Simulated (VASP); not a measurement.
# Be2Ir (P-3m1) in VASP: notebook

Be2Ir is run at these levels: PBE; tasks: single point.

Program: VASP 6.6.1. These are calculated values, not measurements. Logs are shortened: lines on timing, memory, paths and dates and some standing lists are left out, and cuts for length are marked.

### Step 1. The cell of the first run

It takes space group P-3m1 (No. 164, trigonal). Conventional cell: a = 2.694 Å, b = 2.694 Å, c = 5.453 Å, α = 90.00°, β = 90.00°, γ = 120.00°. Be (site symmetry 3m) has 3 Ir at 2.38 Å and 9 Be at 2.42 to 2.69 Å within 3.1 Å. Ir (site symmetry -3m) has 6 Be at 2.38 Å and 6 Ir at 2.69 Å within 3.1 Å.

The cell was generated, and may not be a known phase.

### Step 2. Single point, PBE

The input, INCAR:

```
PREC = Accurate ; ENCUT = 600
EDIFF = 1E-6 ; ISMEAR = 0
SIGMA = 0.1 ; LREAL = F
LASPH = T ; NELM = 120
ALGO = Normal ; ISIF = 2
LWAVE = F ; LCHARG = T
GGA = PE ; LELF = T
LVHAR = T ; NBANDS = 14
GGA_COMPAT = F
```

The input, KPOINTS:

```
Automatic mesh
0
Gamma
  18 18 10
```

The input, POSCAR:

```
Be2Ir
1.0
    2.6940013462      0.0000000000      0.0000000000
   -1.3470006731      2.3330736036      0.0000000000
    0.0000000000      0.0000000000      5.4532502280
Be Ir
2 1
Direct
    0.3333333333      0.6666666667      0.3294194573
    0.6666666667      0.3333333333      0.6705805427
    0.0000000000      0.0000000000      0.0000000000
```

Potentials or basis: VASP PAW PBE potentials, release 64 (Be, Ir).

The run is started by

```sh
> cat potpaw_PBE.64/Be/POTCAR potpaw_PBE.64/Ir/POTCAR > POTCAR
> mpirun -np 1 vasp_std > vasp.out
```

OUTCAR:

```text
PREC = Accurate
   ENCUT = 600
   EDIFF = 1E-6
   ISMEAR = 0
   LREAL = F
   LASPH = T
   NELM = 120
   ISIF = 2
   GGA = PE

 ion  position               nearest neighbor table
   1  0.333  0.667  0.329-   3 2.38   3 2.38   3 2.38
   2  0.667  0.333  0.671-   3 2.38   3 2.38   3 2.38
   3  0.000  0.000  0.000-   1 2.38   2 2.38   1 2.38   2 2.38   2 2.38   1 2.38

  LATTYP: Found a hexagonal cell.
 ALAT       =     2.6940013462
 C/A-ratio  =     2.0242195631

  Lattice vectors:

 A1 = (   2.6940013462,   0.0000000000,   0.0000000000)
 A2 = (  -1.3470006731,   2.3330736036,   0.0000000000)
 A3 = (   0.0000000000,   0.0000000000,   5.4532502280)

Analysis of symmetry for initial positions (statically):
=====================================================================
 Subroutine PRICEL returns:
 Original cell was already a primitive cell.

 Routine SETGRP: Setting up the symmetry group for a
 hexagonal supercell.

 Subroutine GETGRP returns: Found 12 space group operations
 (whereof 12 operations were pure point group operations)
 out of a pool of 24 trial point group operations.

The static configuration has the point symmetry D_3d.

Analysis of symmetry for dynamics (positions and initial velocities):
=====================================================================
 Subroutine PRICEL returns:
 Original cell was already a primitive cell.

 Routine SETGRP: Setting up the symmetry group for a
 hexagonal supercell.

 Subroutine GETGRP returns: Found 12 space group operations
 (whereof 12 operations were pure point group operations)
 out of a pool of 24 trial point group operations.

The dynamic configuration has the point symmetry D_3d.

 Subroutine INISYM returns: Found 12 space group operations
 (whereof 12 operations are pure point group operations),
 and found     1 'primitive' translations

----------------------------------------------------------------------------------------

                                     Primitive cell

  volume of cell :      34.2753

  direct lattice vectors                    reciprocal lattice vectors
     2.694001346  0.000000000  0.000000000     0.371195063  0.214309570  0.000000000
    -1.347000673  2.333073604  0.000000000     0.000000000  0.428619139  0.000000000
     0.000000000  0.000000000  5.453250228     0.000000000  0.000000000  0.183376878

  length of vectors
     2.694001346  2.694001346  5.453250228     0.428619139  0.428619139  0.183376878

  position of ions in fractional coordinates (direct lattice)
     0.333333333  0.666666667  0.329419457
     0.666666667  0.333333333  0.670580543
     0.000000000  0.000000000  0.000000000

  ion indices of the primitive-cell ions
   primitive index   ion index
                 1           1
                 2           2
                 3           3

----------------------------------------------------------------------------------------

 KPOINTS: Automatic mesh

Automatic generation of k-mesh.
 Grid dimensions read from file:
 generate k-points for:   18   18   10

 Generating k-lattice:

  Cartesian coordinates                     Fractional coordinates (reciprocal lattice)
     0.020621948  0.011906087  0.000000000     0.055555556  0.000000000  0.000000000
     0.000000000  0.023812174  0.000000000     0.000000000  0.055555556  0.000000000
     0.000000000  0.000000000  0.018337688     0.000000000  0.000000000  0.100000000

  Length of vectors
     0.023812174  0.023812174  0.018337688

  Shift w.r.t. Gamma in fractional coordinates (k-lattice)
     0.000000000  0.000000000  0.000000000

 Subroutine IBZKPT returns following result:
 ===========================================

 Found    330 irreducible k-points:

 Following reciprocal coordinates:
            Coordinates               Weight
  0.000000  0.000000  0.000000      1.000000
  0.055556  0.000000  0.000000      6.000000
  0.111111  0.000000  0.000000      6.000000
  0.166667  0.000000  0.000000      6.000000
  0.222222  0.000000  0.000000      6.000000
  0.277778  0.000000  0.000000      6.000000
[... 16 lines left out ...]
  0.333333  0.111111  0.000000     12.000000
  0.388889  0.111111  0.000000     12.000000
 [... further k-points ...]
   k-points           NKPTS =    330   k-points in BZ     NKDIM =    330   number of bands    NBANDS=     14
   number of dos      NEDOS =    301   number of ions     NIONS =      3
   total plane-waves  NPLWV =  27648
   dimension x,y,z NGX =    24 NGY =   24 NGZ =   48
   dimension x,y,z NGXF=    48 NGYF=   48 NGZF=   96
   ions per type =               2   1
   NGX,Y,Z   is equivalent  to a cutoff of  14.81, 14.81, 14.63 a.u.
   NGXF,Y,Z  is equivalent  to a cutoff of  29.62, 29.62, 29.27 a.u.
 SYSTEM =  unknown system
   PREC   = accura    normal or accurate (medium, high low for compatibility)
   ISTART =      0    job   : 0-new  1-cont  2-samecut
   ICHARG =      2    charge: 1-file 2-atom 10-const
   ISPIN  =      1    spin polarized calculation?
   LNONCOLLINEAR =      F non collinear calculations
   LSORBIT =      F    spin-orbit coupling
   LASPH  =      T    aspherical Exc in radial PAW
   ENCUT  =  600.0 eV  44.10 Ry    6.64 a.u.   5.38  5.38 10.89*2*pi/ulx,y,z
   NELM   =    120;   NELMIN=  2; NELMDL= -5     # of ELM steps
   EDIFF  = 0.1E-05   stopping-criterion for ELM
   LREAL  =      F    real-space projection
   EDIFFG = 0.1E-04   stopping-criterion for IOM
   NSW    =      0    number of steps for IOM
   IBRION =     -1    ionic relax: 0-MD 1-quasi-New 2-CG
   NFREE  =      0    steps in history (QN), initial steepest desc. (CG)
   ISIF   =      2    stress and relaxation
   ISYM   =      2    0-nonsym 1-usesym 2-fastsym
   POTIM  = 0.5000    time-step for ionic-motion
   TEBEG  =    0.0;   TEEND  =   0.0 temperature during run
   PSTRESS=    0.0 pullay stress
   NELECT =      13.0000    total number of electrons
   NUPDOWN=      -1.0000    fix difference up-down
   EMIN   =  10.00;   EMAX   =-10.00  energy-range for DOS
   EFERMI =   0.00;   METHOD = LEGACY
   ISMEAR =     0;   SIGMA  =   0.10  broadening in eV -4-tet -1-fermi 0-gaus
   EFERMI_NEDOS =   21; number of points for ismear=-14 and -15
   IALGO  =     38    algorithm
   IMIX   =      4    mixing-type and parameters
     AMIX     =   0.40;   BMIX     =  1.00
     AMIX_MAG =   1.60;   BMIX_MAG =  1.00
  volume/ion in A,a.u.               =      11.43        77.10
  Fermi-wavevector in a.u.,A,eV,Ry     =   1.185028  2.239379 19.106554  1.404292
  Thomas-Fermi vector in A             =   2.321230
   LORBIT       =      0    0 simple, 1 ext, 2 COOP (PROOUT), +10 PAW based schemes
   GGA     = PE    functional components
   LHFCALC =     F    Hartree Fock is set to
   AEXX    =    0.0000 exact exchange contribution
   IVDW    =     0    specifies the selected vdW correction
   LEPSILON=     F    determine dielectric tensor
   LRPA    =     F    only Hartree local field effects (RPA)
 non-spin polarized calculation
 Gauss-broadening in eV      SIGMA  =   0.10
  energy-cutoff  :      600.00
  volume of cell :       34.28
 maximum number of plane-waves:      1174
 NGX is ok and might be reduce to    24

 number of electron      13.0000000 magnetization

 Free energy of the ion-electron system (eV)
  ---------------------------------------------------
  ext. energy  EPLUGINS =         0.00000000
  ---------------------------------------------------
  free energy    TOTEN  =       -16.44272238 eV

  energy without entropy =      -16.43682473  energy(sigma->0) =      -16.43977356

 E-fermi :   6.9747     XC(G=0): -11.4870

 val. band max:        6.9666836414   @ k =   0.1667   0.1111   0.0000
 cond. band min:       6.9884898638   @ k =   0.0000   0.1667   0.1000
 fundamental gap:      0.0218062224
 Fermi energy:         6.9746575053

 k-point     1 :       0.0000    0.0000    0.0000
  band No.  band energies     occupation
      1      -3.2700      2.00000
      2      -0.0999      2.00000
      3       2.5174      2.00000
      4       3.8684      2.00000
      5       3.8684      2.00000
      6       4.3977      2.00000
      7       6.6128      2.00000
      8       6.6128      2.00000
      9      15.6749      0.00000
     10      18.1656      0.00000
     11      18.1656      0.00000
     12      18.6225      0.00000
     13      18.6225      0.00000
     14      20.6498      0.00000

 k-point     2 :       0.0556    0.0000    0.0000
  band No.  band energies     occupation
      1      -3.1657      2.00000
      2      -0.0068      2.00000
      3       2.4662      2.00000
      4       3.7772      2.00000
      5       3.9719      2.00000
      6       4.4482      2.00000
      7       6.5730      2.00000
      8       6.6153      2.00000
      9      15.7933      0.00000
     10      17.5166      0.00000
     11      17.6501      0.00000
     12      18.8035      0.00000
     13      18.9425      0.00000
     14      20.5990      0.00000

 k-point     3 :       0.1111    0.0000    0.0000
  band No.  band energies     occupation
      1      -2.8634      2.00000
      2       0.2670      2.00000
      3       2.3187      2.00000
      4       3.5399      2.00000
      5       4.2772      2.00000
      6       4.5959      2.00000
      7       6.4608      2.00000
      8       6.6325      2.00000
      9      15.8214      0.00000
     10      16.6294      0.00000
     11      16.8689      0.00000
     12      18.6970      0.00000
     13      19.1921      0.00000
     14      20.4460      0.00000

 k-point     4 :       0.1667    0.0000    0.0000
  band No.  band energies     occupation
      1      -2.3934      2.00000
      2       0.6870      2.00000
      3       2.0986      2.00000
      4       3.2618      2.00000
      5       4.7684      2.00000
      6       4.8274      2.00000
      7       6.2958      2.00000
      8       6.6846      1.99996
      9      14.5710      0.00000
     10      16.0676      0.00000
     11      16.9249      0.00000
     12      18.2398      0.00000
     13      19.2520      0.00000
     14      20.1803      0.00000

 k-point     5 :       0.2222    0.0000    0.0000
  band No.  band energies     occupation
      1      -1.8021      2.00000
      2       1.1023      2.00000
      3       1.8732      2.00000
      4       3.1404      2.00000
      5       5.1150      2.00000
      6       5.4084      2.00000
      7       6.1137      2.00000
      8       6.7885      1.99153
      9      13.0368      0.00000
     10      15.3151      0.00000
     11      17.2478      0.00000
[... 276 lines left out ...]
 k-point    22 :       0.2778    0.1111    0.0000
  band No.  band energies     occupation
      1      -0.2159      2.00000
      2       1.2125      2.00000
      3       1.8536      2.00000
      4       3.6418      2.00000
      5       5.0424      2.00000
      6       6.0135      2.00000
      7       7.4344      0.00000
      8       7.7286      0.00000
      9      10.4577      0.00000
     10      12.6937      0.00000
     11      16.0825      0.00000
     12      16.8911      0.00000
     13      17.9883      0.00000
     14      19.4992      0.00000

 k-point    23 :       0.3333    0.1111    0.0000
  band No.  band energies     occupation
      1       0.2348      2.00000
      2       1.1228      2.00000
      3       1.9591      2.00000
      4       4.2705      2.00000
      5       4.7749      2.00000
      6       6.2588      2.00000
      7       7.7262      0.00000
      8       8.5890      0.00000
      9       9.6894      0.00000
     10      12.1828      0.00000
     11      15.4779      0.00000
     12      15.6663      0.00000
     13      17.7667      0.00000
     14      19.4663      0.00000

 k-point    24 :       0.3889    0.1111    0.0000
  band No.  band energies     occupation
      1       0.3537      2.00000
      2       1.1259      2.00000
      3       2.3958      2.00000
      4       4.2570      2.00000
      5       4.6546      2.00000
      6       6.5950      2.00000
      7       8.0310      0.00000
      8       8.8103      0.00000
      9       9.8434      0.00000
     10      11.7871      0.00000
     11      14.4030      0.00000
     12      15.1404      0.00000
     13      17.6275      0.00000
     14      19.3387      0.00000

 [... further k-points ...]

------------------------ aborting loop because EDIFF is reached ----------------------------------------

  FORCE on cell =-STRESS in cart. coord.  units (eV):
  Direction    XX          YY          ZZ          XY          YZ          ZX
  --------------------------------------------------------------------------------------
  -------------------------------------------------------------------------------------
  Total        0.0755901      0.0755901      0.0599776     -0.0000000      0.0000000      0.0000000
  in kB        3.5334061      3.5334061      2.8036109     -0.0000000      0.0000000      0.0000000
  external PRESSURE =       3.2901410 kB  Pullay stress =       0.0000000 kB

 VOLUME and BASIS-vectors are now :
 -----------------------------------------------------------------------------
  energy-cutoff  :      600.00
  volume of cell :       34.28
      direct lattice vectors                 reciprocal lattice vectors
     2.694001346  0.000000000  0.000000000     0.371195063  0.214309570  0.000000000
    -1.347000673  2.333073604  0.000000000     0.000000000  0.428619139  0.000000000
     0.000000000  0.000000000  5.453250228     0.000000000  0.000000000  0.183376878

 POSITION                                       TOTAL-FORCE (eV/Angst)
 -----------------------------------------------------------------------------------
     -0.00000      1.55538      1.79641         0.000000      0.000000      0.018620
      1.34700      0.77769      3.65684        -0.000000      0.000000     -0.018620
      0.00000      0.00000      0.00000         0.000000      0.000000      0.000000
 -----------------------------------------------------------------------------------
    total drift:                                0.000000      0.000000      0.000000

  FREE ENERGIE OF THE ION-ELECTRON SYSTEM (eV)
  ---------------------------------------------------
  free  energy   TOTEN  =       -16.4427223818 eV

  energy  without entropy=      -16.4368247295  energy(sigma->0) =      -16.43977356
```

Wall time 2.9 min (1 thread of Intel Xeon (Emerald Rapids), shared host); peak memory 0.34 GiB.

Results:

```yaml
Free_energy: -16.4427 eV
Pressure: 0.3 GPa
Largest_force: 0.019 eV/Å
Band_gap_on_the_k_mesh: zero (an odd number of electrons rules out a gap without spin polarisation)
```

Forces on the atoms (eV/Å):
```
Be   0.000  0.000  0.019
Be   0.000  0.000 -0.019
Ir   0.000  0.000  0.000
```

Levels at points of the mesh, in eV from the Fermi level:
```tsv
k point	band 3	band 4	band 5	band 6	band 7	band 8	band 9	band 10
(0.00, 0.00, 0.00)	-4.46	-3.11	-3.11	-2.58	-0.36	-0.36	8.70	11.19
(0.50, 0.00, 0.00)	-4.36	-2.91	-1.56	0.07	1.21	1.68	2.10	6.22
(0.00, 0.00, 0.50)	-5.06	-3.10	-3.10	-0.73	-0.37	-0.37	6.83	10.37
(0.50, 0.00, 0.50)	-3.46	-3.16	-1.62	-1.12	-0.38	1.68	4.80	7.00
```

Caveat: spin-orbit coupling is left out, which moves the levels of the heavy elements.

[end of part 1 of 2]

The gap in the log of VASP goes by the Fermi energy; the results here count the filled bands.